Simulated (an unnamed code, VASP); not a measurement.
## MnSb in VASP and in the unnamed code

File INCAR:

```
SYSTEM = MnSb
ALGO = Normal
EDIFF = 1E-6
ENCUT = 680
GGA = PS
GGA_COMPAT = .FALSE.
ISIF = 2
ISMEAR = -1
ISPIN = 2
LASPH = .TRUE.
LCHARG = .FALSE.
LDAU = .TRUE.
LDAUJ = 0 0
LDAUL = -1 2
LDAUPRINT = 1
LDAUTYPE = 2
LDAUU = 0 4
LMAXMIX = 4
LORBIT = 11
LREAL = .FALSE.
LWAVE = .FALSE.
MAGMOM = 0 0 4 4
NBANDS = 42
NELM = 200
PREC = Accurate
SIGMA = 0.05
```

File KPOINTS:

```
k-points
0
G
  7 7 5
  0 0 0
```

The input POSCAR:

```
MnSb
1.0
    4.1500000000      0.0000000000      0.0000000000
   -2.0750000000      3.5940054257      0.0000000000
    0.0000000000      0.0000000000      5.7800000000
Sb Mn
2 2
Direct
    0.6666666667      0.3333333333      0.7500000000
    0.3333333333      0.6666666667      0.2500000000
    0.0000000000      0.0000000000      0.5000000000
    0.0000000000      0.0000000000      0.0000000000
```

input.yaml

```yaml
crystal:
  lattice:
    - [4.15, 0.0, 0.0]
    - [-2.075, 3.5940054257, 0.0]
    - [0.0, 0.0, 5.78]
  atoms:
    - { symbol: Sb, position: [0.6666666667, 0.3333333333, 0.75] }
    - { symbol: Sb, position: [0.3333333333, 0.6666666667, 0.25] }
    - { symbol: Mn, position: [0.0, 0.0, 0.5], spin: 4.0 }
    - { symbol: Mn, position: [0.0, 0.0, 0.0], spin: 4.0 }
hamiltonian:
  xc: pbesol
  pseudopotentials: { kind: paw }
  hubbard: { sites: [{ species: Mn, l: d, u_eff: 4.0 }] }
magnetization:
  spin_polarized: true
kpoints:
  mp_grid: { grid: [7, 7, 5] }
scf:
  occupations: { method: fermi_dirac, width: 0.05 }
  n_extra_bands: 10
output:
  forces: true
  stress: true
  eigenvalues: true
  dos: { projected: true, de: 0.05, nscf_kmesh: { grid: [11, 11, 8] } }
```

Alike in both runs: functional PBEsol; k mesh 7 × 7 × 5; occupations fermi-dirac, width 0.05 eV; collinear spin; Hubbard terms Mn d U = 4.0 eV.

```csv
,VASP,unnamed code
version,VASP 6.6.1,unnamed code
potentials or method,"VASP PAW PBE potentials, release 64 (Sb_d_GW, Mn_sv)",unnamed-code PAW
plane-wave cutoff (eV),680,420
valence electrons in the cell,60,60
task,single point,projected density of states
```

|  | VASP | unnamed code | unnamed code less VASP |
| --- | --- | --- | --- |
| gap on the k mesh at the Fermi level (eV) | none | none | - |
| pressure (GPa) | 3.0 | 4.7 | +1.67 |
| traceless stress, the component that is largest in VASP (GPa) | 1.61 | 1.52 | -0.086 |
| net moment per atom (μB) | 1.99 | 2.03 | +0.042 |
| size of the moment on the site where the two differ most (μB) | 4.03 | 4.19 | +0.156 |

VASP's potentials were made for PBE, not for PBEsol. Site moments also hang on the region over which each program counts them. The programs project onto different local orbitals, so the same U acts differently, and such runs can settle in different states. A gap of «none» marks a metal or a gap that the smearing closes.

Neither program's run includes spin-orbit coupling. Noted on the unnamed code's run: the magnetic or orbital state may not be the lowest.

Cost of the runs:

- unnamed code: 20 s of wall time on 2 threads of an Arm Neoverse V2, started by `dft run input.yaml --threads 2 --pin off --max-ram 5632MiB --backend cpu --events-out ev --progress --plain --runs-dir out`.

Each time is that of a single run on a shared host, so it is rough. A time includes anything else that the run computed. The unnamed code was a development build.
